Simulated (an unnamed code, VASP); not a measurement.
# WSe2: VASP beside the unnamed code

```
W Se
1.0
     3.24861    0.00000    0.00000
    -1.62430    2.81338    0.00000
     0.00000    0.00000   23.62832
W Se
2 4
Direct
  0.62157 0.33333 0.13547
  0.39409 0.66667 0.86453
  0.25330 0.66667 0.20589
  0.72638 0.33333 0.93511
  0.25565 0.66667 0.06489
  0.72821 0.33333 0.79411
```

Change from the starting cell: mode 4 frozen in at -0.200 Å and mode 11 at +0.060 Å (largest displacements).

Alike in both runs: task single point; functional LDA; k mesh 9 × 9 × 2; occupations gaussian, width 0.05 eV; no spin polarisation.

```csv
,VASP,unnamed code
version,VASP 6.6.1,unnamed code
potentials or method,"VASP PAW LDA potentials, release 64 (W_sv, Se)","scalar-relativistic, plane waves, PAW"
plane-wave cutoff (eV),520,420
valence electrons in the cell,52,92
```

```csv
,VASP,unnamed code,unnamed code less VASP
gap on the k mesh at the Fermi level (eV),1.30,1.31,+0.009
least direct gap on the mesh (eV),1.67,1.67,-0.002
rms of the force components (eV/Å),0.620,0.611,-0.0091
```

The unnamed code warns that its potentials were made for another functional, while VASP's fit it. LDA's correlation is that of Perdew and Zunger in VASP and of Perdew and Wang (1992) in the unnamed code. Atom by atom the forces differ by 0.049 eV/Å (rms over components). VASP's potentials hold 52 valence electrons a cell and the unnamed code's 92, so a difference there can come from the potentials and not from the codes.

Neither program's run includes spin-orbit coupling.

Cost of the runs:

- unnamed code: 88 s of wall time on 2 threads of an Arm Neoverse N1, started by `dft run input.yaml --threads 2 --pin off --max-ram 4096MiB --backend cpu --events-out ev --progress --plain --runs-dir out`.

Each time is that of a single run on a shared host, so it is rough. A run may also have computed things that aren't shown. The unnamed code was a development build. These times show the scale of the cost.
